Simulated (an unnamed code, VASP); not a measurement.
# One calculation of MgW, two programs

```
Mg W
1.0
     1.67986   -2.14688    0.00000
     1.67986    2.14688    0.00000
     0.00000    0.00000    4.74533
Mg W
1 1
Direct
  0.50000 0.50000 0.00000
  0.00000 0.00000 0.50000
```

Change from the starting cell: the structure that the rattled cell fell into.

Alike in both runs: functional PBE; k mesh 16 × 16 × 10; occupations gaussian, width 0.1 eV; no spin polarisation.

The unnamed code relaxed the structure, and its values are those at the end. VASP's run is a single point on that final structure, the one shown.

|  | VASP | unnamed code |
| --- | --- | --- |
| version | VASP 6.6.1 | unnamed code |
| potentials or method | VASP PAW PBE potentials, release 64 (Mg, W_sv) | scalar-relativistic, plane waves, PAW |
| plane-wave cutoff (eV) | 520 | 420 |
| valence electrons in the cell | 16 | 24 |

```csv
,VASP,unnamed code,unnamed code less VASP
gap on the k mesh at the Fermi level (eV),none,none,-
pressure (GPa),0.1,0.0,-0.07
```

A gap of «none» marks a metal or a gap that the smearing closes. VASP's potentials hold 16 valence electrons a cell and the unnamed code's 24, so a difference there can come from the potentials and not from the codes.

Neither program's run includes spin-orbit coupling.

How long it took:

|  | unnamed code | VASP |
| --- | --- | --- |
| wall time | 41 s | not given |
| run on | 1 thread | 1 core |
| processor | Intel Xeon Platinum 8488C (Sapphire Rapids) | Intel Xeon 8259CL |
| launch command | `dft run input.yaml --threads 1 --pin off --max-ram 2560MiB --backend cpu --events-out ev --progress --plain --runs-dir out` | `mpirun -np 1 vasp_std > vasp.out` |

Each time is that of a single run on a host shared with other jobs, which can slow it. The unnamed code's time covers its whole relaxation, of 5 steps. The unnamed code was a development build.
